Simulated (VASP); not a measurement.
# CuI (F-43m) in VASP: further runs, part 2 of 2

VASP 6.6.1.

## Step 4: Single point, LDA

Contents of INCAR:

```
ALGO = Normal ; EDIFF = 1E-6
ENCUT = 600 ; GGA_COMPAT = F
ISIF = 2 ; ISMEAR = 0
LASPH = T ; LCHARG = F
LREAL = F ; LWAVE = F
NBANDS = 16 ; NELM = 120
PREC = Accurate ; SIGMA = 0.01
```

Contents of KPOINTS:

```
k-points
0
Gamma
  4 4 4
```

Contents of POSCAR:

```
CuI
1.0
    0.0000000000      3.0120429050      3.0120429050
    3.0120429050      0.0000000000      3.0120429050
    3.0120429050      3.0120429050      0.0000000000
Cu I
1 1
Direct
    0.2500000000      0.2500000000      0.2500000000
    0.0000000000      0.0000000000      0.0000000000
```

Potentials or basis: VASP PAW LDA potentials, release 64 (Cu, I).

Run with:

```
$ cat potpaw_LDA.64/Cu/POTCAR potpaw_LDA.64/I/POTCAR > POTCAR
$ mpirun -np 1 vasp_std > vasp.out
```

OUTCAR:

```text
EDIFF = 1E-6
   ENCUT = 600
   ISIF = 2
   ISMEAR = 0
   LASPH = T
   LREAL = F
   NELM = 120
   PREC = Accurate

 ion  position               nearest neighbor table
   1  0.250  0.250  0.250-   2 2.61   2 2.61   2 2.61   2 2.61
   2  0.000  0.000  0.000-   1 2.61   1 2.61   1 2.61   1 2.61

  LATTYP: Found a face centered cubic cell.
 ALAT       =     6.0240858100

  Lattice vectors:

 A1 = (   0.0000000000,   3.0120429050,   3.0120429050)
 A2 = (   3.0120429050,   0.0000000000,   3.0120429050)
 A3 = (   3.0120429050,   3.0120429050,   0.0000000000)

Analysis of symmetry for initial positions (statically):
=====================================================================
 Subroutine PRICEL returns:
 Original cell was already a primitive cell.

 Routine SETGRP: Setting up the symmetry group for a
 face centered cubic supercell.

 Subroutine GETGRP returns: Found 24 space group operations
 (whereof 24 operations were pure point group operations)
 out of a pool of 48 trial point group operations.
[... 143 lines left out ...]
  free energy    TOTEN  =        -6.90541141 eV

  energy without entropy =       -6.90541141  energy(sigma->0) =       -6.90541141

 E-fermi :   4.5009     XC(G=0):  -9.3900

 val. band max:        4.3931477438   @ k =   0.0000   0.0000   0.0000
 cond. band min:       5.4343898448   @ k =   0.0000   0.0000   0.0000
 fundamental gap:      1.0412421011
 Fermi energy:         4.5008894657

 k-point     1 :       0.0000    0.0000    0.0000
  band No.  band energies     occupation
      1      -9.6844      2.00000
      2       0.6757      2.00000
      3       0.6757      2.00000
      4       0.6757      2.00000
      5       2.3844      2.00000
      6       2.3844      2.00000
[... 129 lines left out ...]
      3      -0.2082      2.00000
      4       0.5184      2.00000
      5       2.3215      2.00000
      6       2.3346      2.00000
[... 8 lines left out ...]
     15      16.0925      0.00000
     16      16.3804      0.00000

------------------------ aborting loop because EDIFF is reached ----------------------------------------

  FORCE on cell =-STRESS in cart. coord.  units (eV):
  Direction    XX          YY          ZZ          XY          YZ          ZX
  --------------------------------------------------------------------------------------
  -------------------------------------------------------------------------------------
  Total       -1.0896954     -1.0896954     -1.0896954      0.0000000     -0.0000000      0.0000000
  in kB      -31.9449524    -31.9449524    -31.9449524      0.0000000     -0.0000000      0.0000000
  external PRESSURE =     -31.9449524 kB  Pullay stress =       0.0000000 kB

 VOLUME and BASIS-vectors are now :
 -----------------------------------------------------------------------------
  energy-cutoff  :      600.00
  volume of cell :       54.65
      direct lattice vectors                 reciprocal lattice vectors
     0.000000000  3.012042905  3.012042905    -0.166000291  0.166000291  0.166000291
     3.012042905  0.000000000  3.012042905     0.166000291 -0.166000291  0.166000291
     3.012042905  3.012042905  0.000000000     0.166000291  0.166000291 -0.166000291

 POSITION                                       TOTAL-FORCE (eV/Angst)
 -----------------------------------------------------------------------------------
      1.50602      1.50602      1.50602        -0.000000     -0.000000     -0.000000
      0.00000      0.00000      0.00000         0.000000      0.000000      0.000000
 -----------------------------------------------------------------------------------
    total drift:                                0.000000      0.000000      0.000000

  FREE ENERGIE OF THE ION-ELECTRON SYSTEM (eV)
  ---------------------------------------------------
  free  energy   TOTEN  =        -6.9054114068 eV

  energy  without entropy=       -6.9054114068  energy(sigma->0) =       -6.90541141
```

OSZICAR:

```text
N       E                     dE             d eps       ncg     rms          rms(c)
DAV:   1     0.100751810037E+03    0.10075E+03   -0.82886E+03   256   0.138E+03
DAV:   2    -0.374883536621E+00   -0.10113E+03   -0.92051E+02   280   0.252E+02
DAV:   3    -0.697742893411E+01   -0.66025E+01   -0.65010E+01   344   0.663E+01
DAV:   4    -0.716601534679E+01   -0.18859E+00   -0.18851E+00   288   0.102E+01
DAV:   5    -0.717676649998E+01   -0.10751E-01   -0.10751E-01   408   0.278E+00    0.541E+00
DAV:   6    -0.708408882029E+01    0.92678E-01   -0.31650E+00   256   0.499E+01    0.355E+00
DAV:   7    -0.691084752063E+01    0.17324E+00   -0.74554E-01   280   0.300E+01    0.170E+00
DAV:   8    -0.690873435810E+01    0.21132E-02   -0.47592E-02   416   0.340E+00    0.453E-01
DAV:   9    -0.690551580298E+01    0.32186E-02   -0.87733E-03   336   0.285E+00    0.230E-01
DAV:  10    -0.690551559867E+01    0.20432E-06   -0.60112E-04   416   0.170E-01    0.135E-01
DAV:  11    -0.690541546337E+01    0.10014E-03   -0.69205E-04   336   0.856E-01    0.313E-02
DAV:  12    -0.690541227866E+01    0.31847E-05   -0.72139E-05   376   0.149E-01    0.344E-02
DAV:  13    -0.690541140677E+01    0.87189E-06   -0.17271E-06   312   0.118E-02
   1 F= -.69054114E+01 E0= -.69054114E+01  d E =-.101904E-53
```

stdout:

```text
POSCAR found type information on POSCAR CuI
 POSCAR found :  2 types and       2 ions
 scaLAPACK will be used
 LDA part: xc-table for (Slater(with rela. corr.)+CA(PZ))
 , standard interpolation
 POSCAR, INCAR and KPOINTS ok, starting setup
 FFT: planning ... GRIDC
 FFT: planning ... GRID_SOFT
 FFT: planning ... GRID
 WAVECAR not read
 entering main loop
```

It took 9.8 s on 1 thread of Intel Xeon 8259CL, shared host; peak memory 0.17 GiB.

What came out:

```
Free energy            : -6.9054 eV
Pressure               : -3.2 GPa
Band gap on the k mesh : 1.04 eV
```

Caveat: the k points lie up to 0.45 Å⁻¹ apart; spin-orbit coupling is left out, which moves the levels of the heavy elements. A hybrid or GW would open this gap; LDA tends to underestimate it.

## Step 5: Summary

| level | potentials or basis | k mesh | gap on the mesh (eV) | pressure (GPa) |
| --- | --- | --- | --- | --- |
| PBE | VASP PAW PBE potentials, release 64 (Cu, I) | 2 × 2 × 2 | 1.25 | 6.0 |
| PBE | VASP PAW PBE potentials, release 64 (Cu, I) | 4 × 4 × 4 | 1.19 | 1.4 |
| LDA | VASP PAW LDA potentials, release 64 (Cu, I) | 4 × 4 × 4 | 1.04 | -3.2 |

Alike in all rows: task single point; no spin polarisation; cell as given; cutoff (eV) 600; smearing gaussian 0.01 eV.

Caveats: all runs use coarse meshes; spin-orbit coupling is left out, which moves the levels of the heavy elements.

Absolute energies hang on the potentials; compare differences alone.
